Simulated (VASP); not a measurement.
Input of a VASP 6.6.1 run:

Contents of INCAR:

```
SYSTEM = P
PREC     = Accurate       ! precision mode
ENCUT    = 500            ! plane-wave cutoff, eV
EDIFF    = 1E-7           ! SCF threshold, eV
ISMEAR   = -1             ! smearing method
SIGMA    = 0.1            ! smearing width, eV
LREAL    = .False.        ! projectors in reciprocal space
LASPH    = .True.         ! aspherical terms in the spheres
NELM     = 120            ! most SCF steps
ALGO     = Normal         ! electronic algorithm
ISIF     = 3              ! what is computed and relaxed
LWAVE    = .False.        ! write WAVECAR
LCHARG   = .False.        ! write CHGCAR
GGA      = RE             ! functional
IBRION   = 2              ! ionic algorithm
NSW      = 80             ! ionic steps
EDIFFG   = -0.01          ! ionic threshold
GGA_COMPAT= .False.      
NELMIN   = 4
```

The input KPOINTS:

```
regular mesh
0
Gamma
  14 14 14
  0 0 0
```

Contents of POSCAR:

```
P
1.0
   -1.5612668457      1.5612668457      1.5612668457
    1.5612668457     -1.5612668457      1.5612668457
    1.5612668457      1.5612668457     -1.5612668457
P
1
Direct
    0.0000000000      0.0000000000      0.0000000000
```

Potentials or basis: VASP PAW PBE potentials, release 64 (P).

Run with:

```bash
$ cat potpaw_PBE.64/P/POTCAR > POTCAR
$ mpirun -np 1 vasp_std > vasp.out
```

Q: What does it give for the relaxed cell?

A: a = 2.648 Å, b = 2.648 Å, c = 2.648 Å, α = 109.47°, β = 109.47°, γ = 109.47°.

Q: What does it give for the space group after relaxing (to 0.1 Å)?

A: Im-3m (No. 229).

Q: Predict the band gap on the k mesh.

A: Zero (an odd number of electrons rules out a gap without spin polarisation).

Final structure:
```
CELL_PARAMETERS angstrom
-1.52889 1.52889 1.52889
1.52889 -1.52889 1.52889
1.52889 1.52889 -1.52889
ATOMIC_POSITIONS crystal
P 0.00000 0.00000 0.00000
```

Caveat: an odd number of electrons without spin polarisation forces a metal; a magnetic or distorted state may lie lower.

Cost: the revPBE cell relaxation behind this took 12 s on one MPI rank of Intel Xeon 8481C. The host was shared with other jobs.
